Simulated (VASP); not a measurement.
A run of VASP 6.6.1 is set up as follows.

INCAR

```
PREC = Accurate
ENCUT = 520
EDIFF = 1E-7
ISMEAR = 0
SIGMA = 0.15
LREAL = F
LASPH = T
NELM = 60
ALGO = Fast
ISIF = 2
LWAVE = F
LCHARG = T
GGA = CA
LELF = T
LVHAR = T
NBANDS = 8
```

The input KPOINTS:

```
Automatic mesh
0
Gamma
  22 22 22
```

Contents of POSCAR:

```
Li
1.0
   -2.1512616852      1.7720119049      1.7720119049
    1.7720119049     -2.1512616852      1.7720119049
    1.7720119049      1.7720119049     -2.1512616852
Li
1
Direct
    0.0000000000      0.0000000000      0.0000000000
```

Potentials or basis: VASP PAW LDA potentials, release 64 (Li_sv).

Launch:

```console
$ cat potpaw_LDA.64/Li_sv/POTCAR > POTCAR
$ mpirun -np 1 vasp_std > vasp.out
```

(1) What does it give for the band gap on the k mesh?

Answers

(1) zero (an odd number of electrons rules out a gap without spin polarisation).

Time and hardware: the LDA single point behind this took 2.2 min on one MPI rank of Intel Xeon 6975P-C (Granite Rapids). The host was shared, so the time is rough.
